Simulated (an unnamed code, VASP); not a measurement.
Two plane-wave programs on CoO

```
Co O
1.0
     2.66125    0.00000    0.00000
     0.00000    2.66125    0.00000
     0.00000    0.00000    2.66125
Co O
1 1
Direct
  0.00000 0.00000 0.00000
  0.50000 0.50000 0.50000
```

Alike in both runs: task single point; functional PBE; k mesh 10 × 10 × 10; occupations gaussian, width 0.02 eV; collinear spin; Hubbard terms Co d U = 3.32 eV.

|  | VASP | unnamed code |
| --- | --- | --- |
| version | VASP 6.6.1 | unnamed code |
| potentials or method | VASP PAW PBE potentials, release 64 (Co_sv, O) | scalar-relativistic, plane waves, PAW |
| plane-wave cutoff (eV) | 700 | 420 |
| valence electrons in the cell | 23 | 23 |

The unnamed code gave:

```
gap on the k mesh at the Fermi level (eV)                     : 0.87
least direct gap on the mesh (eV)                             : 1.63
pressure (GPa)                                                : 0.0
net moment per atom (μB)                                      : 1.50
size of the moment on the site where the two differ most (μB) : 0.29
```

**Question.** Which values does VASP return?

**Answer.** gap on the k mesh at the Fermi level (eV): 0.94; least direct gap on the mesh (eV): 1.77; pressure (GPa): -2.8; net moment per atom (μB): 1.50; size of the moment on the site where the two differ most (μB): 0.26.

Site moments also hang on the region over which each program counts them. The programs project onto different local orbitals, so the same U acts differently, and such runs can settle in different states.

How long it took:

- unnamed code: 3.8 s of wall time on 1 thread of an AMD EPYC 9R45 (Zen 5), started by `dft run input.yaml --threads 1 --pin off --max-ram 2560MiB --backend cpu --events-out ev --progress --plain --runs-dir out`.

Each run was timed once on a shared host, so it is rough. A time includes anything else that the run computed. The unnamed code was a development build. These times show the scale of the cost.
